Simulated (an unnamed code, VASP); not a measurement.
# Si in VASP and in the unnamed code

```
CELL_PARAMETERS angstrom
3.72405 0.00000 0.00000
-1.86203 3.22512 0.00000
0.00000 0.00000 6.34124
ATOMIC_POSITIONS crystal
Si 0.33333 0.66667 0.06517
Si 0.66667 0.33333 0.56517
Si 0.33333 0.66667 0.43483
Si 0.66667 0.33333 0.93483
```

Change from the starting cell: biaxial_xy strain -2.8%.

Alike in both runs: task single point; functional PBE; k mesh 12 × 12 × 4; occupations fermi-dirac, width 0.02 eV; no spin polarisation.

|  | VASP | unnamed code |
| --- | --- | --- |
| version | VASP 6.6.1 | unnamed code |
| potentials or method | VASP PAW PBE potentials, release 64 (Si) | plane waves, PAW |
| plane-wave cutoff (eV) | 520 | 420 |
| valence electrons in the cell | 16 | 16 |

```tsv
	VASP	unnamed code	unnamed code less VASP
pressure (GPa)	7.1	7.2	+0.09
traceless stress, the component that is largest in VASP (GPa)	-3.52	-3.49	+0.028
rms of the force components (eV/Å)	0.008	0.009	+0.0012
```

Atom by atom the forces differ by 0.001 eV/Å (rms over components). With one functional, cell and mesh, what is left measures potentials, basis and numerics.

Cost of the runs:

- unnamed code: 1.4 s of wall time on 4 threads of an Arm Neoverse V1, started by `dft run input.yaml --threads 4 --pin off --max-ram 4608MiB --backend cpu --events-out ev --progress --plain --runs-dir out`.

Each run was timed once on a host shared with other jobs, which can slow it. A time includes anything else that the run computed. The unnamed code was a development build. These times show the scale of the cost.
